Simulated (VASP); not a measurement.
Wanted: the native input for a VASP 6.6.1 run.

```yaml
Task: relaxation of cell and atoms
Functional: PBE
Potentials_or_basis: VASP PAW PBE potentials, release 64 (Sn_d, O)
Cutoff: 600 eV
k_mesh: 4 × 4 × 4
Occupations: gaussian, width 0.1 eV
Spin: no spin polarisation
Dipole_correction: no
Further_INCAR_settings: ALGO = Normal; EDIFF = 1e-07; IBRION = 2; EDIFFG = -0.04; NSW = 90; ISIF = 3
```

The structure of SnO3 lies in POSCAR:

```
SnO3
1.0
    3.9928793892      0.0000000000      0.0000000000
    0.0000000000      3.9928793892      0.0000000000
    0.0000000000      0.0000000000      3.9610678080
Sn O
1 3
Direct
    0.0000000000      0.0000000000      0.0000000000
    0.5000000000      0.5000000000      0.8262881476
    0.0000000000      0.0000000000      0.5000000000
    0.5000000000      0.5000000000      0.1737118524
```

The cell was generated, and may not be a known phase.

The input as run:

INCAR

```
SYSTEM = SnO3
PREC     = Accurate       ! precision mode
ENCUT    = 600            ! plane-wave cutoff, eV
EDIFF    = 1E-7           ! SCF threshold, eV
ISMEAR   = 0              ! smearing method
SIGMA    = 0.1            ! smearing width, eV
LREAL    = .False.        ! projectors in reciprocal space
LASPH    = .True.         ! aspherical terms in the spheres
NELM     = 120            ! most SCF steps
ALGO     = Normal         ! electronic algorithm
ISIF     = 3              ! what is computed and relaxed
LWAVE    = .False.        ! write WAVECAR
LCHARG   = .False.        ! write CHGCAR
GGA      = PE             ! functional
IBRION   = 2              ! ionic algorithm
NSW      = 90             ! ionic steps
EDIFFG   = -0.04          ! ionic threshold
GGA_COMPAT= .False.      
NELMIN   = 4
```

KPOINTS

```
Automatic mesh
0
Gamma
  4 4 4
  0 0 0
```

Potentials or basis: VASP PAW PBE potentials, release 64 (Sn_d, O).

Launch:

```bash
$ cat potpaw_PBE.64/Sn_d/POTCAR potpaw_PBE.64/O/POTCAR > POTCAR
$ mpirun -np 1 vasp_std > vasp.out
```

It gave:

| Property | Result |
| --- | --- |
| Relaxed volume | 12.46 Å³/atom |
| Relaxed cell | a = 3.514 Å, b = 3.514 Å, c = 4.035 Å, α = 90.00°, β = 90.00°, γ = 90.00° |
| Space group after relaxing (to 0.1 Å) | P4/mmm (No. 123) |
| Energy gained by relaxing | 42.6 meV/atom |
| Ionic steps | 29 |
| Pressure after relaxing | 0.1 GPa |
| Largest force after relaxing | 0.031 eV/Å |
| Band gap on the k mesh | zero (bands 16 and 17 overlap by 1.03 eV) |

Caveat: the k points lie up to 0.45 Å⁻¹ apart in the final cell, too coarse for converged energies and pressures of a metal; the volume moved by over 15 % at a fixed basis, so the end points are rough; spin-orbit coupling is left out, which moves the levels of the heavy elements.

Run time: 3.8 min on 1 thread of Intel Xeon 8481C (shared host), peak memory 0.2 GiB.
